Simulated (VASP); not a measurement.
A run of VASP 6.6.1 is set up as follows.

Contents of INCAR:

```
SYSTEM = Co
PREC = Accurate
ENCUT = 520
EDIFF = 1E-6
ISMEAR = -1
SIGMA = 0.1
LREAL = .FALSE.
LASPH = .TRUE.
NELM = 100
ALGO = Normal
ISIF = 2
LWAVE = .FALSE.
LCHARG = .TRUE.
GGA = RE
LVHAR = .TRUE.
NBANDS = 16
KPAR = 4
```

The input KPOINTS:

```
regular mesh
0
G
  30 30 21
  0 0 0
```

File POSCAR:

```
Co
1.0
   -2.8144911835      2.4494098528      1.1884844436
    2.4494098528     -2.8144911835      1.1884844436
    2.0562848258      2.0562848258     -1.8571315694
Co
2
Direct
    0.9886644562      0.0113355438      1.0000000000
    0.7613355438      0.2386644562      0.5000000000
```

Potentials or basis: VASP PAW PBE potentials, release 64 (Co).

Run with:

```bash
$ cat potpaw_PBE.64/Co/POTCAR > POTCAR
$ mpirun -np 4 vasp_std > vasp.out
```

Q: Estimate the pressure.

A: -0.6 GPa.

Q: Estimate the band gap on the k mesh.

A: Zero (bands 9 and 10 overlap by 1.24 eV).

Forces on the atoms (eV/Å):
```
Co  -0.005  0.005  0.000
Co   0.005 -0.005  0.000
```

Caveat: the PAW data sets were made with another functional, which shifts forces and pressure a little; the run has no spin polarisation. Spin polarisation is off, so any magnetic state and its effect on volume and gap are missing.

Run time: the revPBE single point behind this (2 atoms in its input) took 11 min (wall time) on 4 MPI ranks of Intel Xeon Platinum 8259CL (Skylake/Cascade Lake). The host was shared with other jobs, which can slow a run.
